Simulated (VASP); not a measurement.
# SiRu (vib) (Pm-3m) in VASP: a series of runs

SiRu (vib) is run at these levels: LDA; tasks: single point.

All numbers are computed with VASP 6.6.1; they aren't measurements. Logs are shortened: lines on timing, memory, paths and dates and some standing lists are left out, and cuts for length are marked.

**1. The cell of the first run**

Symmetry: Pm-3m, No. 221, cubic system. The conventional cell has a = 2.916 Å, b = 2.916 Å, c = 2.916 Å, α = 90.00°, β = 90.00°, γ = 90.00°. Si (site symmetry m-3m) has 8 Ru at 2.53 Å and 6 Si at 2.92 Å within 3.3 Å. Within 3.3 Å of Ru (site symmetry m-3m) lie 8 Si at 2.53 Å and 6 Ru at 2.92 Å.

**2. Single point, LDA**

INCAR

```
SYSTEM = SiRu
ALGO     = Normal         ! electronic algorithm
EDIFF    = 1E-6           ! SCF threshold, eV
ENCUT    = 500            ! plane-wave cutoff, eV
GGA_COMPAT= .FALSE.      
ISIF     = 2              ! what is computed and relaxed
ISMEAR   = 0              ! smearing method
LASPH    = .TRUE.         ! aspherical terms in the spheres
LCHARG   = .FALSE.        ! write CHGCAR
LREAL    = .FALSE.        ! projectors in reciprocal space
LWAVE    = .FALSE.        ! write WAVECAR
NBANDS   = 16             ! bands
NELM     = 120            ! most SCF steps
PREC     = Accurate       ! precision mode
SIGMA    = 0.1            ! smearing width, eV
```

KPOINTS

```
k-points
0
G
  6 6 6
  0 0 0
```

POSCAR

```
SiRu
1.0
    2.9161240700      0.0000000000      0.0000000000
    0.0000000000      2.9161240700      0.0000000000
    0.0000000000      0.0000000000      2.9161240700
Si Ru
1 1
Direct
    0.5000000000      0.5000000000      0.5000000000
    0.0000000000      0.0000000000      0.0000000000
```

Potentials or basis: VASP PAW LDA potentials, release 64 (Si, Ru_pv).

Launch:

```sh
$ cat potpaw_LDA.64/Si/POTCAR potpaw_LDA.64/Ru_pv/POTCAR > POTCAR
$ mpirun -np 1 vasp_std > vasp.out
```

OUTCAR:

```text
SYSTEM = SiRu
   EDIFF = 1E-6
   ENCUT = 500
   ISIF = 2
   ISMEAR = 0
   LASPH = .TRUE.
   LREAL = .FALSE.
   NELM = 120
   PREC = Accurate

 ion  position               nearest neighbor table
   1  0.500  0.500  0.500-   2 2.53   2 2.53   2 2.53   2 2.53   2 2.53   2 2.53   2 2.53   2 2.53

   2  0.000  0.000  0.000-   1 2.53   1 2.53   1 2.53   1 2.53   1 2.53   1 2.53   1 2.53   1 2.53

  LATTYP: Found a simple cubic cell.
 ALAT       =     2.9161240700

  Lattice vectors:

 A1 = (   2.9161240700,   0.0000000000,   0.0000000000)
 A2 = (   0.0000000000,   2.9161240700,   0.0000000000)
 A3 = (   0.0000000000,   0.0000000000,   2.9161240700)

Analysis of symmetry for initial positions (statically):
=====================================================================
 Subroutine PRICEL returns:
 Original cell was already a primitive cell.

 Routine SETGRP: Setting up the symmetry group for a
 simple cubic supercell.

 Subroutine GETGRP returns: Found 48 space group operations
 (whereof 48 operations were pure point group operations)
 out of a pool of 48 trial point group operations.

The static configuration has the point symmetry O_h .

Analysis of symmetry for dynamics (positions and initial velocities):
=====================================================================
 Subroutine PRICEL returns:
 Original cell was already a primitive cell.

 Routine SETGRP: Setting up the symmetry group for a
 simple cubic supercell.

 Subroutine GETGRP returns: Found 48 space group operations
 (whereof 48 operations were pure point group operations)
 out of a pool of 48 trial point group operations.

The dynamic configuration has the point symmetry O_h .

 Subroutine INISYM returns: Found 48 space group operations
 (whereof 48 operations are pure point group operations),
 and found     1 'primitive' translations

----------------------------------------------------------------------------------------

                                     Primitive cell

  volume of cell :      24.7981

  direct lattice vectors                    reciprocal lattice vectors
     2.916124070  0.000000000  0.000000000     0.342920938  0.000000000  0.000000000
     0.000000000  2.916124070  0.000000000     0.000000000  0.342920938  0.000000000
     0.000000000  0.000000000  2.916124070     0.000000000  0.000000000  0.342920938

  length of vectors
     2.916124070  2.916124070  2.916124070     0.342920938  0.342920938  0.342920938

  position of ions in fractional coordinates (direct lattice)
     0.500000000  0.500000000  0.500000000
     0.000000000  0.000000000  0.000000000
[... 73 lines left out ...]
   LREAL  =      F    real-space projection
   EDIFFG = 0.1E-04   stopping-criterion for IOM
   NSW    =      0    number of steps for IOM
   IBRION =     -1    ionic relax: 0-MD 1-quasi-New 2-CG
   NFREE  =      0    steps in history (QN), initial steepest desc. (CG)
   ISIF   =      2    stress and relaxation
   ISYM   =      2    0-nonsym 1-usesym 2-fastsym
   POTIM  = 0.5000    time-step for ionic-motion
   TEBEG  =    0.0;   TEEND  =   0.0 temperature during run
   PSTRESS=    0.0 pullay stress
   NELECT =      18.0000    total number of electrons
   NUPDOWN=      -1.0000    fix difference up-down
   EMIN   =  10.00;   EMAX   =-10.00  energy-range for DOS
   EFERMI =   0.00;   METHOD = LEGACY
   ISMEAR =     0;   SIGMA  =   0.10  broadening in eV -4-tet -1-fermi 0-gaus
   EFERMI_NEDOS =   21; number of points for ismear=-14 and -15
   IALGO  =     38    algorithm
   IMIX   =      4    mixing-type and parameters
     AMIX     =   0.40;   BMIX     =  1.00
     AMIX_MAG =   1.60;   BMIX_MAG =  1.00
  volume/ion in A,a.u.               =      12.40        83.67
  Fermi-wavevector in a.u.,A,eV,Ry     =   1.471272  2.780301 29.451737  2.164642
  Thomas-Fermi vector in A             =   2.586428
   LORBIT       =      0    0 simple, 1 ext, 2 COOP (PROOUT), +10 PAW based schemes
   GGA     = CA    functional components
   LHFCALC =     F    Hartree Fock is set to
   AEXX    =    0.0000 exact exchange contribution
   IVDW    =     0    specifies the selected vdW correction
   LEPSILON=     F    determine dielectric tensor
   LRPA    =     F    only Hartree local field effects (RPA)
 non-spin polarized calculation
 Gauss-broadening in eV      SIGMA  =   0.10
  energy-cutoff  :      500.00
  volume of cell :       24.80
 maximum number of plane-waves:       645
 NGX is ok and might be reduce to    24
   NGX = 11   NGY = 11   NGZ = 11

 number of electron      18.0000002 magnetization

 Free energy of the ion-electron system (eV)
  ---------------------------------------------------
  ext. energy  EPLUGINS =         0.00000000
  ---------------------------------------------------
  free energy    TOTEN  =       -18.06790354 eV

  energy without entropy =      -18.06409294  energy(sigma->0) =      -18.06599824

 E-fermi :  13.8487     XC(G=0): -13.4197

 val. band max:       13.8266804078   @ k =   0.5000   0.3333   0.3333
 cond. band min:      13.9707953067   @ k =   0.5000   0.5000   0.0000
 fundamental gap:      0.1441148989
 Fermi energy:        13.8486583640

 k-point     1 :       0.0000    0.0000    0.0000
  band No.  band energies     occupation
      1     -29.3578      2.00000
      2     -29.3578      2.00000
      3     -29.3578      2.00000
      4       0.1950      2.00000
      5       8.1594      2.00000
      6       8.1594      2.00000
[... 357 lines left out ...]
      3     -29.5703      2.00000
      4       6.2499      2.00000
      5       6.2499      2.00000
      6       6.2499      2.00000
[... 8 lines left out ...]
     15      19.8228      0.00000
     16      23.8577      0.00000

------------------------ aborting loop because EDIFF is reached ----------------------------------------

  FORCE on cell =-STRESS in cart. coord.  units (eV):
  Direction    XX          YY          ZZ          XY          YZ          ZX
  --------------------------------------------------------------------------------------
  -------------------------------------------------------------------------------------
  Total       -0.8090948     -0.8090948     -0.8090948      0.0000000      0.0000000      0.0000000
  in kB      -52.2747563    -52.2747563    -52.2747563      0.0000000      0.0000000      0.0000000
  external PRESSURE =     -52.2747563 kB  Pullay stress =       0.0000000 kB

 VOLUME and BASIS-vectors are now :
 -----------------------------------------------------------------------------
  energy-cutoff  :      500.00
  volume of cell :       24.80
      direct lattice vectors                 reciprocal lattice vectors
     2.916124070  0.000000000  0.000000000     0.342920938  0.000000000  0.000000000
     0.000000000  2.916124070  0.000000000     0.000000000  0.342920938  0.000000000
     0.000000000  0.000000000  2.916124070     0.000000000  0.000000000  0.342920938

 POSITION                                       TOTAL-FORCE (eV/Angst)
 -----------------------------------------------------------------------------------
      1.45806      1.45806      1.45806         0.000000      0.000000      0.000000
      0.00000      0.00000      0.00000         0.000000      0.000000      0.000000
 -----------------------------------------------------------------------------------
    total drift:                               -0.000000      0.000000      0.000000

  FREE ENERGIE OF THE ION-ELECTRON SYSTEM (eV)
  ---------------------------------------------------
  free  energy   TOTEN  =       -18.0679035420 eV

  energy  without entropy=      -18.0640929437  energy(sigma->0) =      -18.06599824
```

OSZICAR:

```text
N       E                     dE             d eps       ncg     rms          rms(c)
DAV:   1     0.116437071584E+03    0.11644E+03   -0.92959E+03   640   0.106E+03
DAV:   2    -0.166202994706E+02   -0.13306E+03   -0.12840E+03   760   0.305E+02
DAV:   3    -0.188062725398E+02   -0.21860E+01   -0.21791E+01   760   0.397E+01
DAV:   4    -0.188165928192E+02   -0.10320E-01   -0.10317E-01   840   0.300E+00
DAV:   5    -0.188166929381E+02   -0.10012E-03   -0.10012E-03   792   0.267E-01    0.170E+01
DAV:   6    -0.181846688796E+02    0.63202E+00   -0.25895E+00   712   0.175E+01    0.419E+00
DAV:   7    -0.180957016668E+02    0.88967E-01   -0.31944E-01   696   0.604E+00    0.383E+00
DAV:   8    -0.180684034745E+02    0.27298E-01   -0.61151E-02   688   0.217E+00    0.302E-01
DAV:   9    -0.180679600898E+02    0.44338E-03   -0.11319E-03   776   0.380E-01    0.209E-01
DAV:  10    -0.180679061728E+02    0.53917E-04   -0.19353E-04   680   0.155E-01    0.192E-02
DAV:  11    -0.180679037496E+02    0.24231E-05   -0.92359E-06   840   0.353E-02    0.103E-02
DAV:  12    -0.180679035420E+02    0.20765E-06   -0.28092E-07   424   0.494E-03
   1 F= -.18067904E+02 E0= -.18065998E+02  d E =-.381060E-02
```

Wall time 9.8 s (1 thread of AMD EPYC 7R43 (Zen 3), shared host); peak memory 0.09 GiB.

What came out:

- Free energy: -18.0679 eV
- Pressure: -5.2 GPa
- Band gap on the k mesh: zero (band 9 reaches 14.08 eV, above the bottom of band 10 at 13.83 eV)

Levels at points of the mesh, in eV from the Fermi level:
```csv
k point,band 7,band 8,band 9,band 10,band 11,band 12
"(0.00, 0.00, 0.00)",-1.42,-1.42,-1.42,2.14,2.14,2.14
"(0.50, 0.00, 0.00)",-3.86,-3.86,-1.08,0.63,5.01,8.35
"(0.50, 0.50, 0.00)",-4.70,-3.01,-3.01,0.12,2.79,3.92
"(0.50, 0.50, 0.50)",-3.71,0.23,0.23,2.32,2.32,2.32
```

**3. Single point, LDA**

This run uses another cell than the first one, of 12.11 Å³/atom, 0.977 times its volume.

INCAR

```
  PREC = Accurate
  ENCUT = 500
  EDIFF = 1E-6
  ISMEAR = 0
  SIGMA = 0.1
  LREAL = False
  LASPH = True
  NELM = 120
  ALGO = Normal
  ISIF = 2
  LWAVE = False
  LCHARG = False
  GGA = CA
  NBANDS = 16
  GGA_COMPAT = False
```

KPOINTS

```
regular mesh
0
Gamma
  12 12 12
```

POSCAR

```
SiRu
1.0
    2.8934807152      0.0000000000      0.0000000000
    0.0000000000      2.8934807152      0.0000000000
    0.0000000000      0.0000000000      2.8934807152
Si Ru
1 1
Direct
    0.5000000000      0.5000000000      0.5000000000
    0.0000000000      0.0000000000      0.0000000000
```

Potentials or basis: VASP PAW LDA potentials, release 64 (Si, Ru_pv).

Launch:

```sh
$ cat potpaw_LDA.64/Si/POTCAR potpaw_LDA.64/Ru_pv/POTCAR > POTCAR
$ mpirun -np 1 vasp_std > vasp.out
```

It took 28 s on 1 thread of AMD EPYC 7R43 (Zen 3), shared host; peak memory 0.11 GiB.

Results (log left out):

| Quantity | Value |
| --- | --- |
| Free energy | -18.0609 eV |
| Pressure | 0.7 GPa |
| Band gap on the k mesh | zero (band 9 reaches 14.59 eV, above the bottom of band 10 at 13.75 eV) |

Levels at points of the mesh, in eV from the Fermi level:
```
           k point  band 7  band 8  band 9  band 10  band 11  band 12
(0.00, 0.00, 0.00)   -0.97   -0.97   -0.97     2.60     2.60     2.60
(0.50, 0.00, 0.00)   -3.50   -3.50   -0.62     1.17     5.35     9.02
(0.50, 0.50, 0.00)   -4.35   -2.63   -2.63     0.65     3.43     4.51
(0.50, 0.50, 0.50)   -3.24    0.76    0.76     2.78     2.78     2.78
```

**4. Single point, LDA**

This run uses another cell than the first one, of 12.12 Å³/atom, 0.977 times its volume.

INCAR

```
PREC     = Accurate       # precision mode
ENCUT    = 500            # plane-wave cutoff, eV
EDIFF    = 1E-6           # SCF threshold, eV
ISMEAR   = -1             # smearing method
SIGMA    = 0.15           # smearing width, eV
LREAL    = False          # projectors in reciprocal space
LASPH    = True           # aspherical terms in the spheres
NELM     = 120            # most SCF steps
ALGO     = Normal         # electronic algorithm
ISIF     = 2              # what is computed and relaxed
LWAVE    = False          # write WAVECAR
LCHARG   = False          # write CHGCAR
NBANDS   = 16             # bands
GGA_COMPAT= False
```

KPOINTS is that of step 3.

POSCAR

```
SiRu
1.0
    2.8940135174      0.0000000000      0.0000000000
    0.0000000000      2.8940135174      0.0000000000
    0.0000000000      0.0000000000      2.8940135174
Si Ru
1 1
Direct
    0.5000000000      0.5000000000      0.5000000000
    0.0000000000      0.0000000000      0.0000000000
```

Launch:

```sh
$ cat potpaw_LDA.64/Si/POTCAR potpaw_LDA.64/Ru_pv/POTCAR > POTCAR
$ mpirun -np 1 vasp_std > vasp.out
```

Run time: 31 s. Hardware: 1 thread of AMD EPYC 7R43 (Zen 3), shared host; peak memory 0.11 GiB.

It converged, with:

- Free energy: -18.0733 eV
- Pressure: 0.7 GPa
- Band gap on the k mesh: zero (band 9 reaches 14.57 eV, above the bottom of band 10 at 13.74 eV)

Levels at points of the mesh, in eV from the Fermi level:
```tsv
k point	band 7	band 8	band 9	band 10	band 11	band 12
(0.00, 0.00, 0.00)	-1.00	-1.00	-1.00	2.58	2.58	2.58
(0.50, 0.00, 0.00)	-3.52	-3.52	-0.65	1.14	5.32	8.99
(0.50, 0.50, 0.00)	-4.38	-2.66	-2.66	0.62	3.40	4.47
(0.50, 0.50, 0.50)	-3.27	0.73	0.73	2.75	2.75	2.75
```

**5. The runs side by side**

| cell | k mesh | smearing | gap on the mesh (eV) | pressure (GPa) |
| --- | --- | --- | --- | --- |
| a = 2.916 Å, 2 atoms | 6 × 6 × 6 | gaussian 0.1 eV | none | -5.2 |
| a = 2.893 Å, 2 atoms | 12 × 12 × 12 | gaussian 0.1 eV | none | 0.7 |
| a = 2.894 Å, 2 atoms | 12 × 12 × 12 | fermi-dirac 0.15 eV | none | 0.7 |

Alike in all rows: task single point; level LDA; potentials or basis VASP PAW LDA potentials, release 64 (Si, Ru_pv); no spin polarisation; cutoff (eV) 500.

Total energies depend on the potentials used, so only differences within one code and one set of settings carry meaning.
